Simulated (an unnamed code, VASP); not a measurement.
## BeZn3Se4: VASP beside the unnamed code

POSCAR

```
BeZn3Se4
1.0
    3.9447850000      0.0000000000      0.0000000000
    0.0000000000      7.9054789000      0.0000000000
    0.0000000000      0.0000000000      5.6089789000
Be Zn Se
1 3 4
Direct
    0.5000000000      0.0000000000      0.5047950000
    0.0000000000      0.7624020000      0.0003780000
    0.0000000000      0.2375980000      0.0003780000
    0.5000000000      0.5000000000      0.4982920000
    0.5000000000      0.7667240000      0.7358410000
    0.0000000000      0.0000000000      0.2872140000
    0.5000000000      0.2332760000      0.7358410000
    0.0000000000      0.5000000000      0.2372610000
```

The input INCAR.step1:

```
SYSTEM = BeZn3Se4
PREC = Accurate
ENCUT = 520
ISMEAR = 0
SIGMA = 0.02
LREAL = .False.
LASPH = .True.
NELM = 100
NBANDS = 41
GGA = PE
ALGO = Normal
EDIFF = 1E-4
LWAVE = .True.
LCHARG = .False.
```

File INCAR.step2:

```
SYSTEM = BeZn3Se4
PREC = Accurate
ENCUT = 520
EDIFF = 1E-6
ISMEAR = 0
SIGMA = 0.02
LREAL = .False.
LASPH = .True.
NELM = 100
ALGO = Normal
ISIF = 2
LWAVE = .False.
LCHARG = .False.
METAGGA = R2SCAN
LMIXTAU = .True.
NBANDS = 41
ISTART = 1
```

KPOINTS

```
regular mesh
0
Gamma
  8 4 6
  0 0 0
```

Input for the unnamed code:

```yaml
crystal:
  lattice:
    - [3.944785, 0.0, 0.0]
    - [0.0, 7.9054789, 0.0]
    - [0.0, 0.0, 5.6089789]
  atoms:
    - { symbol: Be, position: [0.5, 0.0, 0.504795] }
    - { symbol: Zn, position: [0.0, 0.762402, 0.000378] }
    - { symbol: Zn, position: [0.0, 0.237598, 0.000378] }
    - { symbol: Zn, position: [0.5, 0.5, 0.498292] }
    - { symbol: Se, position: [0.5, 0.766724, 0.735841] }
    - { symbol: Se, position: [0.0, 0.0, 0.287214] }
    - { symbol: Se, position: [0.5, 0.233276, 0.735841] }
    - { symbol: Se, position: [0.0, 0.5, 0.237261] }
basis:
  ecutwfc: 500
kpoints:
  mp_grid: { grid: [8, 4, 6] }
  band_path:
    path:
      - [[0.0, 0.0, 0.0], [0.5, 0.0, 0.0], [0.5, 0.5, 0.0], [0.0, 0.5, 0.0], [0.0, 0.0, 0.0], [0.0, 0.0, 0.5], [0.5, 0.0, 0.5], [0.5, 0.5, 0.5], [0.0, 0.5, 0.5], [0.0, 0.0, 0.5]]
      - [[0.5, 0.0, 0.0], [0.5, 0.0, 0.5]]
      - [[0.0, 0.5, 0.0], [0.0, 0.5, 0.5]]
      - [[0.5, 0.5, 0.0], [0.5, 0.5, 0.5]]
    npoints: 14
hamiltonian:
  xc: r2scan
scf:
  occupations: { method: gaussian, width: 0.02 }
  n_extra_bands: 20
output:
  forces: true
  stress: true
  eigenvalues: true
  populations: true
  dos: { projected: true, de: 0.02, nscf_kmesh: { grid: [12, 6, 9] } }
  bader: true
  write_density: true
  write_potential: true
  elf: true
  volumetric_format: npy
```

Alike in both runs: task single point; functional r2SCAN; k mesh 8 × 4 × 6; occupations gaussian, width 0.02 eV; no spin polarisation.

```csv
,VASP,unnamed code
version,VASP 6.6.1,unnamed code
potentials or method,"VASP PAW PBE potentials, release 64 (Be, Zn, Se)","scalar-relativistic, plane waves, PAW"
plane-wave cutoff (eV),520,500
valence electrons in the cell,62,102
```

```tsv
	VASP	unnamed code	unnamed code less VASP
gap on the k mesh at the Fermi level (eV)	2.23	2.22	-0.003
least direct gap on the mesh (eV)	2.23	2.22	-0.003
pressure (GPa)	-1.8	-1.9	-0.09
traceless stress, the component that is largest in VASP (GPa)	-0.03	-0.05	-0.026
rms of the force components (eV/Å)	0.053	0.053	0.0000
```

VASP's potentials were made for PBE, not for r2SCAN. Atom by atom the forces differ by 0.003 eV/Å (rms over components). VASP's potentials hold 62 valence electrons a cell and the unnamed code's 102, so a difference there can come from the potentials and not from the codes.

Run times:

|  | VASP | unnamed code |
| --- | --- | --- |
| wall time | not given | 178 s |
| run on | 1 core | 4 threads |
| processor | AMD EPYC 9R45 (Zen 5) | Arm Neoverse V2 |
| launch command | `mpirun -np 1 vasp_std > vasp.out` | `dft run input.yaml --threads 4 --pin off --max-ram 8192MiB --backend cpu --events-out ev --progress --plain --runs-dir out` |

Each time is that of a single run on a shared host, so it is rough. A run may also have computed things that aren't shown. The unnamed code was a development build. These times show the scale of the cost.
